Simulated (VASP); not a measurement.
# HBr (Cmc2_1) in VASP: single point with PBEsol+D3(BJ)

Aim: the single point of HBr with PBEsol+D3(BJ).

All numbers are computed with VASP 6.6.1; they aren't measurements. Logs are shortened: lines on timing, memory, paths and dates and some standing lists are left out, and cuts for length are marked.

## (1) The cell of the first run

It takes space group Cmc2_1 (No. 36, orthorhombic). Conventional cell: a = 6.120 Å, b = 5.440 Å, c = 5.614 Å, α = 90.00°, β = 90.00°, γ = 90.00°. H (site symmetry m) has 1 Br at 1.38 Å within 1.8 Å. Br (site symmetry m) has 1 H at 1.38 Å within 1.8 Å.

## (2) Single point, PBEsol+D3(BJ)

Contents of INCAR:

```
ALGO     = Normal         # electronic algorithm
EDIFF    = 1E-6           # SCF threshold, eV
ENCUT    = 500            # plane-wave cutoff, eV
GGA      = PS             # functional
GGA_COMPAT= False        
ISIF     = 2              # what is computed and relaxed
ISMEAR   = 0              # smearing method
IVDW     = 12             # dispersion correction
LASPH    = True           # aspherical terms in the spheres
LCHARG   = False          # write CHGCAR
LREAL    = False          # projectors in reciprocal space
LWAVE    = False          # write WAVECAR
NBANDS   = 16             # bands
NELM     = 120            # most SCF steps
PREC     = Accurate       # precision mode
SIGMA    = 0.01           # smearing width, eV
```

Contents of KPOINTS:

```
k-points
0
Gamma
  4 4 3
```

Contents of POSCAR:

```
HBr
1.0
    3.0600000000     -2.7200000000      0.0000000000
    3.0600000000      2.7200000000      0.0000000000
    0.0000000000      0.0000000000      5.6140000000
H Br
2 2
Direct
    0.9250000000      0.0750000000      0.1790000000
    0.0750000000      0.9250000000      0.6790000000
    0.7500000000      0.2500000000      0.0000000000
    0.2500000000      0.7500000000      0.5000000000
```

Potentials or basis: VASP PAW PBE potentials, release 64 (H, Br).

The run is started by

```console
$ cat potpaw_PBE.64/H/POTCAR potpaw_PBE.64/Br/POTCAR > POTCAR
$ mpirun -np 1 vasp_std > vasp.out
```

OUTCAR:

```text
EDIFF = 1E-6
   ENCUT = 500
   GGA = PS
   ISIF = 2
   ISMEAR = 0
   IVDW = 12
   LASPH = True
   LREAL = False
   NELM = 120
   PREC = Accurate
 IVDW          = 12

 ion  position               nearest neighbor table
   1  0.925  0.075  0.179-   3 1.38
   2  0.075  0.925  0.679-   4 1.38
   3  0.750  0.250  0.000-   1 1.38
   4  0.250  0.750  0.500-   2 1.38

  LATTYP: Found a base centered orthorhombic cell.
 ALAT       =     5.4400000000
 B/A-ratio  =     1.1250000000
 C/A-ratio  =     1.0319852941

  Lattice vectors:

 A1 = (  -3.0600000000,  -2.7200000000,   0.0000000000)
 A2 = (   3.0600000000,  -2.7200000000,   0.0000000000)
 A3 = (   0.0000000000,   0.0000000000,   5.6140000000)

Analysis of symmetry for initial positions (statically):
=====================================================================
 Subroutine PRICEL returns:
 Original cell was already a primitive cell.

 Routine SETGRP: Setting up the symmetry group for a
 base centered orthorhombic supercell.

 Subroutine GETGRP returns: Found  4 space group operations
 (whereof  2 operations were pure point group operations)
 out of a pool of  8 trial point group operations.

The static configuration has the point symmetry C_1h.
 The point group associated with its full space group is C_2v.

Analysis of symmetry for dynamics (positions and initial velocities):
=====================================================================
 Subroutine PRICEL returns:
 Original cell was already a primitive cell.

 Routine SETGRP: Setting up the symmetry group for a
 base centered orthorhombic supercell.

 Subroutine GETGRP returns: Found  4 space group operations
 (whereof  2 operations were pure point group operations)
 out of a pool of  8 trial point group operations.

The dynamic configuration has the point symmetry C_1h.
 The point group associated with its full space group is C_2v.

 Subroutine INISYM returns: Found  4 space group operations
 (whereof  2 operations are pure point group operations),
 and found     1 'primitive' translations

----------------------------------------------------------------------------------------

                                     Primitive cell

  volume of cell :      93.4529

  direct lattice vectors                    reciprocal lattice vectors
     3.060000000 -2.720000000  0.000000000     0.163398693 -0.183823529  0.000000000
[... 80 lines left out ...]
   LREAL  =      F    real-space projection
   EDIFFG = 0.1E-04   stopping-criterion for IOM
   NSW    =      0    number of steps for IOM
   IBRION =     -1    ionic relax: 0-MD 1-quasi-New 2-CG
   NFREE  =      0    steps in history (QN), initial steepest desc. (CG)
   ISIF   =      2    stress and relaxation
   ISYM   =      2    0-nonsym 1-usesym 2-fastsym
   POTIM  = 0.5000    time-step for ionic-motion
   TEBEG  =    0.0;   TEEND  =   0.0 temperature during run
   PSTRESS=    0.0 pullay stress
   NELECT =      16.0000    total number of electrons
   NUPDOWN=      -1.0000    fix difference up-down
   EMIN   =  10.00;   EMAX   =-10.00  energy-range for DOS
   EFERMI =   0.00;   METHOD = LEGACY
   ISMEAR =     0;   SIGMA  =   0.01  broadening in eV -4-tet -1-fermi 0-gaus
   EFERMI_NEDOS =   21; number of points for ismear=-14 and -15
   IALGO  =     38    algorithm
   IMIX   =      4    mixing-type and parameters
     AMIX     =   0.40;   BMIX     =  1.00
     AMIX_MAG =   1.60;   BMIX_MAG =  1.00
  volume/ion in A,a.u.               =      23.36       157.66
  Fermi-wavevector in a.u.,A,eV,Ry     =   0.909042  1.717840 11.243273  0.826357
  Thomas-Fermi vector in A             =   2.033040
   LORBIT       =      0    0 simple, 1 ext, 2 COOP (PROOUT), +10 PAW based schemes
   GGA     = PS    functional components
   LHFCALC =     F    Hartree Fock is set to
   AEXX    =    0.0000 exact exchange contribution
   IVDW    =    12    specifies the selected vdW correction
   LEPSILON=     F    determine dielectric tensor
   LRPA    =     F    only Hartree local field effects (RPA)
 non-spin polarized calculation
 Gauss-broadening in eV      SIGMA  =   0.01
  energy-cutoff  :      500.00
  volume of cell :       93.45
 maximum number of plane-waves:      2391
 NGX is ok and might be reduce to    30
   NGX = 15   NGY = 15   NGZ = 21

 number of electron      15.9999996 magnetization

 Free energy of the ion-electron system (eV)
  ---------------------------------------------------
  ext. energy  EPLUGINS =         0.00000000
  ---------------------------------------------------
  free energy    TOTEN  =       -11.08869105 eV

  energy without entropy =      -11.08869105  energy(sigma->0) =      -11.08869105

 E-fermi :  -1.9962     XC(G=0):  -7.2649

 val. band max:       -2.0470326733   @ k =   0.0000   0.0000   0.0000
 cond. band min:       2.5698582305   @ k =   0.0000   0.0000   0.0000
 fundamental gap:      4.6168909037
 Fermi energy:        -1.9961768016

 k-point     1 :       0.0000    0.0000    0.0000
  band No.  band energies     occupation
      1     -16.3739      2.00000
      2     -15.8242      2.00000
      3      -6.9328      2.00000
      4      -6.1412      2.00000
      5      -2.7092      2.00000
      6      -2.5687      2.00000
[... 243 lines left out ...]
      3      -6.6134      2.00000
      4      -6.5863      2.00000
      5      -3.7088      2.00000
      6      -3.2302      2.00000
[... 8 lines left out ...]
     15       9.6373      0.00000
     16       9.9448      0.00000

------------------------ aborting loop because EDIFF is reached ----------------------------------------

 Edisp (eV)   -0.34774

 E8    (eV) :    -0.2021

  FORCE on cell =-STRESS in cart. coord.  units (eV):
  Direction    XX          YY          ZZ          XY          YZ          ZX
  --------------------------------------------------------------------------------------
  -------------------------------------------------------------------------------------
  Total      -0.22124     1.85352     2.05130     0.00000     0.00000     0.00000
  in kB      -3.79291    31.77716    35.16798     0.00000     0.00000     0.00000
  external pressure =       21.05 kB  Pullay stress =        0.00 kB

 VOLUME and BASIS-vectors are now :
 -----------------------------------------------------------------------------
  energy-cutoff  :      500.00
  volume of cell :       93.45
      direct lattice vectors                 reciprocal lattice vectors
     3.060000000 -2.720000000  0.000000000     0.163398693 -0.183823529  0.000000000
     3.060000000  2.720000000  0.000000000     0.163398693  0.183823529  0.000000000
     0.000000000  0.000000000  5.614000000     0.000000000  0.000000000  0.178126113

 POSITION                                       TOTAL-FORCE (eV/Angst)
 -----------------------------------------------------------------------------------
      3.06000     -2.31200      1.00491         0.000000     -1.264925      1.318538
      3.06000      2.31200      3.81191         0.000000      1.264925      1.318538
      3.06000     -1.36000      0.00000         0.000000      1.203880     -1.318538
      3.06000      1.36000      2.80700         0.000000     -1.203880     -1.318538
 -----------------------------------------------------------------------------------
    total drift:                                0.000000      0.000000      0.000395

  FREE ENERGIE OF THE ION-ELECTRON SYSTEM (eV)
  ---------------------------------------------------
  free  energy   TOTEN  =       -11.4364318042 eV

  energy  without entropy=      -11.4364318042  energy(sigma->0) =      -11.43643180
```

It took 15 s on 1 thread of Intel Xeon Platinum 8375C at 2.90GHz (Ice Lake), shared host; peak memory 0.19 GiB.

Results:

- Free energy: -11.4364 eV
- Pressure: 2.1 GPa
- Largest force: 1.827 eV/Å
- Band gap on the k mesh: 4.62 eV, direct
- Dispersion energy per atom: -0.087 eV

Forces on the atoms (eV/Å):
```
H    0.000 -1.265  1.319
H    0.000  1.265  1.319
Br   0.000  1.204 -1.319
Br   0.000 -1.204 -1.319
```

Levels at points of the mesh, in eV from the valence-band top:
```tsv
k point	band 6	band 7	band 8	band 9	band 10	band 11
(0.00, 0.00, 0.00)	-0.52	-0.46	0.00	4.62	6.24	6.85
(0.50, 0.00, 0.00)	-1.31	-0.50	-0.43	6.82	6.97	8.52
(0.50, 0.50, 0.00)	-1.07	-0.80	-0.64	5.33	5.44	6.73
```

Caveat: three body term missing; the PAW data sets were made with another functional, which shifts forces and pressure a little.
